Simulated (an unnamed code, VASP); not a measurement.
## PtS2 in VASP and in the unnamed code

```
Pt S
1.0
     3.57663    0.00000    0.00000
    -1.78832    3.09746    0.00000
     0.00000    0.00000    6.48315
Pt S
1 2
Cartesian
  0.0000 0.0000 0.0000
  0.0000 2.0650 1.2275
  1.7883 1.0325 5.2557
```

Alike in both runs: functional PBE; k mesh 12 × 12 × 4; occupations gaussian, width 0.02 eV; no spin polarisation.

The unnamed code relaxed the structure, and its values are those at the end. VASP's run is a single point on that final structure, the one shown.

|  | VASP | unnamed code |
| --- | --- | --- |
| version | VASP 6.6.1 | unnamed code |
| potentials or method | VASP PAW PBE potentials, release 64 (Pt, S) | scalar-relativistic, plane waves, PAW |
| plane-wave cutoff (eV) | 520 | 420 |
| valence electrons in the cell | 22 | 30 |

VASP gave:

| Item | Value |
| --- | --- |
| gap on the k mesh at the Fermi level (eV) | 1.50 |
| least direct gap on the mesh (eV) | 1.57 |
| pressure (GPa) | -0.3 |
| rms of the force components (eV/Å) | 0.017 |

Question: Which values does the unnamed code return?

Answer: gap on the k mesh at the Fermi level (eV): 1.49; least direct gap on the mesh (eV): 1.56; pressure (GPa): 0.0; rms of the force components (eV/Å): 0.001.

VASP's potentials hold 22 valence electrons a cell and the unnamed code's 30, so a difference there can come from the potentials and not from the codes.

Neither program's run includes spin-orbit coupling.

Cost of the runs:

|  | VASP | unnamed code |
| --- | --- | --- |
| wall time | not given | 13 s |
| run on | 1 core | 1 thread |
| processor | Intel Xeon 8259CL | Arm Neoverse V1 |
| launch command | `mpirun -np 1 vasp_std > vasp.out` | `dft run input.yaml --threads 1 --pin off --max-ram 3072MiB --backend cpu --events-out ev --progress --plain --runs-dir out` |

Each run was timed once on a shared host, so it is rough. The unnamed code's time covers its whole relaxation, of 2 steps. The unnamed code was a development build. These times show the scale of the cost.
